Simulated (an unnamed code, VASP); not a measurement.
Two plane-wave programs on Be

```
Be
1.0
    -1.44733    1.44733    1.44733
     1.44733   -1.44733    1.44733
     1.44733    1.44733   -1.44733
Be
1
Cartesian
  0.0000 0.0000 0.0000
```

Alike in both runs: task relaxation of cell and atoms; functional PBEsol; k mesh 10 × 10 × 10; occupations gaussian, width 0.1 eV; no spin polarisation.

|  | VASP | unnamed code |
| --- | --- | --- |
| version | VASP 6.6.1 | unnamed code |
| potentials or method | VASP PAW PBE potentials, release 64 (Be), cutoff 600 eV | scalar-relativistic, plane waves, PAW |
| valence electrons in the cell | 2 | 2 |

|  | VASP | unnamed code | unnamed code less VASP |
| --- | --- | --- | --- |
| gap on the k mesh at the Fermi level, each at its own relaxed structure (eV) | none | none | - |
| relaxed volume (Å³/atom) | 7.75 | 7.75 | +0.007 |
| relaxed cell length with the largest relative difference (Å) | 2.159 | 2.160 | +0.0007 |

VASP's potentials were made for PBE, not for PBEsol. A gap of «none» marks a metal or a gap that the smearing closes.

Noted on VASP's run: the volume moved by over 15 %.

Cost of the runs:

- unnamed code: 2.7 s of wall time on 1 thread of an Arm Neoverse V1, started by `dft run input.yaml --threads 1 --pin off --max-ram 2560MiB --backend cpu --events-out ev --progress --plain --runs-dir out`.

Each run was timed once on a host shared with other jobs, which can slow it. The unnamed code's time covers its whole relaxation, of 7 steps. The unnamed code was a development build. These times show the scale of the cost.
